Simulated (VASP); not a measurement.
Wanted: the native input for a VASP 6.6.1 run.

```
Task                   : single point
Functional             : PBEsol
Potentials or basis    : VASP PAW PBE potentials, release 64 (Sr_sv, B, P)
Cutoff                 : 520 eV
k mesh                 : 4 × 4 × 4, shifted
Occupations            : tetrahedron
Spin                   : no spin polarisation
Dipole correction      : no
Further INCAR settings : ALGO = Normal; EDIFF = 1e-06; NBANDS = 44; ISYM = 0
```

The structure of Sr2BP2 lies in POSCAR:

```
Sr2BP2
1.0
    0.0000000000      0.0000000000      5.6389080000
    6.4284100000     -3.3955400000      2.8194540000
    6.4284100000      3.3955400000     -2.8194540000
Sr B P
4 2 4
Direct
    0.3364000000      0.0147000000      0.6875000000
    0.6636000000      0.9853000000      0.3125000000
    0.1636000000      0.6875000000      0.0147000000
    0.8364000000      0.3125000000      0.9853000000
    0.2500000000      0.5000000000      0.5000000000
    0.7500000000      0.5000000000      0.5000000000
    0.3480000000      0.7393000000      0.4353000000
    0.6520000000      0.2607000000      0.5647000000
    0.1520000000      0.4353000000      0.7393000000
    0.8480000000      0.5647000000      0.2607000000
```

The input as run:

INCAR

```
SYSTEM = Sr2BP2
ALGO = Normal ; EDIFF = 1E-6
ENCUT = 520 ; GGA = PS
ISIF = 2 ; ISMEAR = -4
ISYM = 0 ; LASPH = .True.
LCHARG = .False. ; LREAL = .False.
LWAVE = .False. ; NBANDS = 44
NELM = 60 ; PREC = Accurate
SIGMA = 0.1
```

KPOINTS

```
Automatic mesh
0
Gamma
  4 4 4
  0.5 0.5 0.5
```

Potentials or basis: VASP PAW PBE potentials, release 64 (Sr_sv, B, P).

Launch:

```console
$ cat potpaw_PBE.64/Sr_sv/POTCAR potpaw_PBE.64/B/POTCAR potpaw_PBE.64/P/POTCAR > POTCAR
$ mpirun -np 1 vasp_std > vasp.out
```

Results of the run:

The pressure is -5.3 GPa. The largest force is 1.240 eV/Å. The band gap on the k mesh is zero (bands 33 and 34 overlap by 0.37 eV).

Caveat: the stress differs along the axes, from -8 to 0 GPa; the PAW data sets were made with another functional, which shifts forces and pressure a little; tetrahedron occupations give inexact forces and stress in metals.

It took 9.1 min on 1 thread of Intel(R) Xeon(R) 6975P-C (Granite Rapids), with other jobs on the host, peak memory 0.75 GiB.
